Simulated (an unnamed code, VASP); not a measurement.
Al2Zn: VASP beside the unnamed code

The input INCAR:

```
PREC = Accurate
ENCUT = 520
EDIFF = 1E-6
ISMEAR = 0
SIGMA = 0.15
LREAL = F
LASPH = T
NELM = 80
ALGO = Fast
ISIF = 2
LWAVE = F
LCHARG = F
GGA = CA
NBANDS = 16
```

File KPOINTS:

```
Automatic mesh
0
Gamma
  18 18 8
```

Contents of POSCAR:

```
Al2Zn
1.0
    2.6135000835      0.0000000000      0.0000000000
   -1.3067500417      2.2633574652      0.0000000000
    0.0000000000      0.0000000000      7.0540980755
Al Zn
2 1
Direct
    0.3333333333      0.6666666667      0.3282219152
    0.6666666667      0.3333333333      0.6717780848
    0.0000000000      0.0000000000      0.0000000000
```

Input for the unnamed code:

```yaml
crystal:
  lattice:
    - [2.6135000835, 0.0, 0.0]
    - [-1.3067500417, 2.2633574652, 0.0]
    - [0.0, 0.0, 7.0540980755]
  atoms:
    - { symbol: Al, position: [0.3333333333, 0.6666666667, 0.3282219152] }
    - { symbol: Al, position: [0.6666666667, 0.3333333333, 0.6717780848] }
    - { symbol: Zn, position: [0.0, 0.0, 0.0] }
basis:
  ecutwfc: 520.0
kpoints:
  mp_grid: { grid: [18, 18, 8] }
hamiltonian:
  xc: lda
  pseudopotentials: { kind: paw }
scf:
  occupations: { method: gaussian, width: 0.15 }
output:
  forces: true
  stress: true
  eigenvalues: true
```

Alike in both runs: task single point; functional LDA; k mesh 18 × 18 × 8; occupations gaussian, width 0.15 eV; no spin polarisation.

|  | VASP | unnamed code |
| --- | --- | --- |
| version | VASP 6.6.1 | unnamed code |
| potentials or method | VASP PAW LDA potentials, release 64 (Al, Zn) | scalar-relativistic, plane waves, PAW |
| plane-wave cutoff (eV) | 520 | 520 |
| valence electrons in the cell | 18 | 18 |

The unnamed code gave:

| Quantity | Value |
| --- | --- |
| gap on the k mesh at the Fermi level (eV) | none |
| pressure (GPa) | 10.6 |
| traceless stress, the component that is largest in VASP (GPa) | -8.02 |
| rms of the force components (eV/Å) | 0.026 |

Question: Estimate VASP's values.

Answer: gap on the k mesh at the Fermi level (eV): none; pressure (GPa): 11.0; traceless stress, the component that is largest in VASP (GPa): -8.10; rms of the force components (eV/Å): 0.031.

LDA's correlation is that of Perdew and Zunger in VASP and of Perdew and Wang (1992) in the unnamed code. Atom by atom the forces differ by 0.005 eV/Å (rms over components). A gap of «none» marks a metal or a gap that the smearing closes.

Cost of the runs:

|  | VASP | unnamed code |
| --- | --- | --- |
| wall time | not given | 20 s |
| run on | 1 core | 1 thread |
| processor | AMD EPYC 9R45 (Zen 5) | Arm Neoverse N1 |
| launch command | `mpirun -np 1 vasp_std > vasp.out` | `dft run input.yaml --threads 1 --pin off --max-ram 2048MiB --backend cpu --events-out ev --progress --plain --runs-dir out` |

Each run was timed once on a host shared with other jobs, which can slow it. A run may also have computed things that aren't shown. The unnamed code was a development build. These times show the scale of the cost.
